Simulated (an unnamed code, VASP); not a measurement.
ZrC in VASP and in the unnamed code

The input POSCAR:

```
ZrC
1.0
    0.0000000000      2.4020801185      2.4020801185
    2.4020801185      0.0000000000      2.4020801185
    2.4020801185      2.4020801185      0.0000000000
Zr C
1 1
Direct
    0.5000000000      0.5000000000      0.5000000000
    0.0000000000      0.0000000000      0.0000000000
```

The input INCAR.step1:

```
SYSTEM = ZrC
ALGO = Normal
EDIFF = 1E-4
ENCUT = 520
GGA = PE
ISMEAR = 0
LASPH = .TRUE.
LCHARG = .FALSE.
LREAL = .FALSE.
LWAVE = .TRUE.
NBANDS = 15
NELM = 60
PREC = Accurate
SIGMA = 0.1
```

Contents of INCAR.step2:

```
SYSTEM = ZrC
ALGO = Normal
EDIFF = 1E-6
ENCUT = 520
ISIF = 2
ISMEAR = 0
ISTART = 1
LASPH = .TRUE.
LCHARG = .FALSE.
LMIXTAU = .TRUE.
LREAL = .FALSE.
LWAVE = .FALSE.
METAGGA = R2SCAN
NBANDS = 15
NELM = 60
PREC = Accurate
SIGMA = 0.1
```

File KPOINTS:

```
k-points
0
G
  16 16 16
  0 0 0
```

Input for the unnamed code:

```yaml
crystal:
  lattice:
    - [0.0, 2.4020801185, 2.4020801185]
    - [2.4020801185, 0.0, 2.4020801185]
    - [2.4020801185, 2.4020801185, 0.0]
  atoms:
    - { symbol: Zr, position: [0.5, 0.5, 0.5] }
    - { symbol: C, position: [0.0, 0.0, 0.0] }
basis:
  ecutwfc: 500
kpoints:
  mp_grid: { grid: [16, 16, 16] }
hamiltonian:
  xc: r2scan
scf:
  occupations: { method: gaussian, width: 0.1 }
output:
  forces: true
  stress: true
  eigenvalues: true
```

Alike in both runs: task single point; functional r2SCAN; k mesh 16 × 16 × 16; occupations gaussian, width 0.1 eV; no spin polarisation.

|  | VASP | unnamed code |
| --- | --- | --- |
| version | VASP 6.6.1 | unnamed code |
| potentials or method | VASP PAW PBE potentials, release 64 (Zr_sv, C) | scalar-relativistic, plane waves, PAW |
| plane-wave cutoff (eV) | 520 | 500 |
| valence electrons in the cell | 16 | 16 |

The unnamed code gave:

```
gap on the k mesh at the Fermi level (eV) : none
pressure (GPa)                            : -12.0
```

Q: What did VASP give for the same quantities?

A: gap on the k mesh at the Fermi level (eV): none; pressure (GPa): -11.8.

VASP's potentials were made for PBE, not for r2SCAN. A gap of «none» marks a metal or a gap that the smearing closes.

Cost of the runs:

|  | VASP | unnamed code |
| --- | --- | --- |
| wall time | not given | 5.6 s |
| run on | 1 core | 1 thread |
| processor | Intel Xeon 8481C | Arm Neoverse V2 |
| launch command | `mpirun -np 1 vasp_std > vasp.out` | `dft run input.yaml --threads 1 --pin off --max-ram 2560MiB --backend cpu --events-out ev --progress --plain --runs-dir out` |

Each run was timed once on a shared host, so it is rough. A time includes anything else that the run computed. The unnamed code was a development build. These times show the scale of the cost.
